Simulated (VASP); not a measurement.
Runs of VASP 6.6.1 on ZrB. The structure is that of space group I4/mmm (No. 139), or close to it. The cells are those of the table. 

| cell | gap on the mesh (eV) | pressure (GPa) |
| --- | --- | --- |
| a = 3.504, b = 3.504, c = 4.610 Å, 4 atoms | none | (a) |
| a = 3.490, b = 3.490, c = 4.708 Å, 4 atoms | none | 5.5 |
| a = 3.520, b = 3.520, c = 4.610 Å, 4 atoms | none | 7.2 |
| a = 3.502, b = 3.502, c = 4.708 Å, 4 atoms | none | 4.3 |

Alike in all rows: task single point; level PBE; potentials or basis VASP PAW PBE potentials, release 64 (Zr_sv, B); no spin polarisation; k mesh 12 × 12 × 10; cutoff (eV) 520; smearing gaussian 0.1 eV.

Task: Fill in the values left out.

Result: (a) 8.7.

Caveats: the stress differs along the axes, from 0 to 26 GPa (at least some runs); the stress differs along the axes, from 0 to 16 GPa (at least some runs); the stress differs along the axes, from -2 to 25 GPa (at least some runs); the stress differs along the axes, from -1 to 16 GPa (at least some runs).

A k mesh can miss the band edges, and the runs leave out spin-orbit coupling on Zr.

A gap of «none» marks levels without a gap at the run's occupations.

Timing: 4 timed runs behind this (PBE single point; inputs of 4 atoms) took 2 to 2.6 min of wall time each, on one MPI rank of Intel Xeon 6975P-C (Granite Rapids). Launch command: `mpirun -np 1 vasp_std > vasp.out`. The hosts were shared with other jobs.
